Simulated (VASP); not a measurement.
A run of VASP 6.6.1 is set up as follows.

Contents of INCAR:

```
PREC = Accurate ; ENCUT = 600
EDIFF = 1E-7 ; ISMEAR = 0
SIGMA = 0.2 ; LREAL = False
LASPH = True ; NELM = 120
ALGO = Normal ; ISIF = 3
LWAVE = False ; LCHARG = False
GGA = PE ; IBRION = 2
NSW = 36 ; EDIFFG = -0.08
GGA_COMPAT = False ; NELMIN = 4
```

Contents of KPOINTS:

```
Automatic mesh
0
Gamma
  4 4 4
```

File POSCAR:

```
Be2SeO2
1.0
    3.7844216800      0.0000000000      0.0000000000
    0.0000000000      3.7844216800      0.0000000000
    0.0000000000      0.0000000000      4.1746672300
Be Se O
2 1 2
Direct
    0.0000000000      0.5000000000      0.0000000000
    0.5000000000      0.0000000000      0.0000000000
    0.5000000000      0.5000000000      0.0000000000
    0.0000000000      0.0000000000      0.5000000000
    0.5000000000      0.5000000000      0.5000000000
```

Potentials or basis: VASP PAW PBE potentials, release 64 (Be, Se, O).

Launch:

```sh
$ cat potpaw_PBE.64/Be/POTCAR potpaw_PBE.64/Se/POTCAR potpaw_PBE.64/O/POTCAR > POTCAR
$ mpirun -np 1 vasp_std > vasp.out
```

**Question.** What does it give for the relaxed cell?

**Answer.** a = 4.221 Å, b = 4.221 Å, c = 3.613 Å, α = 90.00°, β = 90.00°, γ = 90.00°.

**Question.** Estimate the relaxed volume.

**Answer.** 12.87 Å³/atom.

**Question.** What does it give for the space group after relaxing (to 0.1 Å)?

**Answer.** P4/mmm (No. 123).

Step by step:
| step | energy change (eV) | largest force (eV/Å) | pressure (GPa) | volume (Å³) |
| --- | --- | --- | --- | --- |
| 1 | 0.0000 | 0.0000 | 14.73 | 59.79 |
| 2 | -2.6118 | 0.0000 | -6.63 | 68.62 |
| 3 | -2.6350 | 0.0000 | -6.79 | 69.25 |
| 4 | -2.6378 | 0.0000 | 2.76 | 64.18 |
| 5 | -2.7179 | 0.0000 | -2.53 | 66.60 |
| 6 | -2.7524 | 0.0000 | -0.11 | 64.37 |

The PBE cell relaxation behind this (5 atoms in its input) needed 1.8 min of wall time on one MPI rank of Intel Xeon 8481C. The host was shared, so the time is rough.
